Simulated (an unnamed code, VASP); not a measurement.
# Two plane-wave programs on MnO2

```xyz
6
Lattice="4.4054 0.0000 0.0000 0.0000 4.5396 0.0000 0.0000 0.0000 2.9652" Properties=species:S:1:pos:R:3 pbc="T T T"
Mn    2.2027    2.2698    1.4826
Mn    0.0000    0.0000    0.0000
O     0.9912    3.7452    1.4826
O     3.1939    3.0642    0.0000
O     3.4142    0.7944    1.4826
O     1.2115    1.4754    0.0000
```

Alike in both runs: task relaxation of cell and atoms; functional PBE; k mesh 4 × 4 × 6; occupations gaussian, width 0.1 eV; collinear spin.

|  | VASP | unnamed code |
| --- | --- | --- |
| version | VASP 6.6.1 | unnamed code |
| potentials or method | VASP PAW PBE potentials, release 64 (Mn_pv, O) | scalar-relativistic, plane waves, PAW |
| plane-wave cutoff (eV) | 600 | 420 |
| valence electrons in the cell | 50 | 54 |

|  | VASP | unnamed code | unnamed code less VASP |
| --- | --- | --- | --- |
| gap on the k mesh at the Fermi level, each at its own relaxed structure (eV) | 0.15 | 0.13 | -0.015 |
| net moment per atom (μB) | 1.00 | 1.00 | 0.000 |
| size of the moment on the site where the two differ most (μB) | 2.74 | 2.41 | -0.331 |
| relaxed volume (Å³/atom) | 9.48 | 9.45 | -0.022 |
| relaxed length of the cell vector where the two differ most in proportion (Å) | 4.528 | 4.519 | -0.0098 |

Site moments also hang on the region over which each program counts them. VASP's potentials hold 50 valence electrons a cell and the unnamed code's 54, so a difference there can come from the potentials and not from the codes.

Cost of the runs:

|  | VASP | unnamed code |
| --- | --- | --- |
| wall time | not given | 129 s |
| run on | 1 core | 1 thread |
| processor | Intel Xeon 8259CL | Intel Xeon Platinum 8259CL (Skylake/Cascade Lake) |
| launch command | `mpirun -np 1 vasp_std > vasp.out` | `dft run input.yaml --threads 1 --pin off --max-ram 2560MiB --backend cpu --events-out ev --progress --plain --runs-dir out` |

Each time is that of a single run on a host shared with other jobs, which can slow it. The unnamed code's time covers its whole relaxation, of 8 steps. The unnamed code was a development build. These times show the scale of the cost.
